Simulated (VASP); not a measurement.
Wanted: the native input for a VASP 6.6.1 run.

```
Task                   : single point
Functional             : LDA
Potentials or basis    : VASP PAW LDA potentials, release 64 (Ce, Cu, Se)
Cutoff                 : 520 eV
k mesh                 : 4 × 4 × 4
Occupations            : methfessel-paxton, width 0.0893 eV
Spin                   : no spin polarisation
Hubbard terms          : Ce f U = 5.0 eV
Dipole correction      : no
Further INCAR settings : ALGO = Normal; EDIFF = 1e-07; NBANDS = 28
```

The structure of CeCuSe3 lies in POSCAR:

```
CeCuSe3
1.0
    0.0000000000      4.6487720000      0.0000000000
    4.6487720000      0.0000000000      0.0000000000
    2.3243860000      2.3243860000     -5.7100010000
Ce Cu Se
1 1 3
Direct
    0.1365000000      0.1365000000      0.7270000000
    0.5221000000      0.5221000000      0.9558000000
    0.8858000000      0.3858000000      0.2284000000
    0.3858000000      0.8858000000      0.2284000000
    0.7504000000      0.7504000000      0.4992000000
```

One way to write it, as run:

INCAR

```
PREC = Accurate ; ENCUT = 520
EDIFF = 1E-7 ; ISMEAR = 1
SIGMA = 0.0893 ; LREAL = False
LASPH = True ; NELM = 150
ALGO = Normal ; ISIF = 2
LWAVE = False ; LCHARG = True
LMAXMIX = 6 ; LDAU = True
LDAUTYPE = 2 ; LDAUL = 3 -1 -1
LDAUU = 5 0 0 ; LDAUJ = 0 0 0
LDAUPRINT = 1 ; GGA = CA
LELF = True ; LVHAR = True
NBANDS = 28
```

KPOINTS

```
Automatic mesh
0
Gamma
  4 4 4
```

Potentials or basis: VASP PAW LDA potentials, release 64 (Ce, Cu, Se).

The run is started by

```bash
$ cat potpaw_LDA.64/Ce/POTCAR potpaw_LDA.64/Cu/POTCAR potpaw_LDA.64/Se/POTCAR > POTCAR
$ mpirun -np 1 vasp_std > vasp.out
```

Results of the run:

```json
{
 "Pressure": "-9.9 GPa",
 "Largest force": "3.562 eV/Å",
 "Band gap on the k mesh": "zero (an odd number of electrons rules out a gap without spin polarisation)"
}
```

Caveat: the k points lie up to 0.36 Å⁻¹ apart, too coarse for converged energies and pressures of a metal; spin-orbit coupling is left out, which moves the levels of the heavy elements; the run has no spin polarisation; U without spin polarisation on a metal has little footing; forces of over 1 eV/Å act on the atoms, so gaps and moduli don't describe the material at rest.

It took 5.9 min on 1 thread of Intel(R) Xeon(R) Platinum 8375C CPU @ 2.90GHz (Ice Lake), with other jobs on the host, peak memory 0.23 GiB.
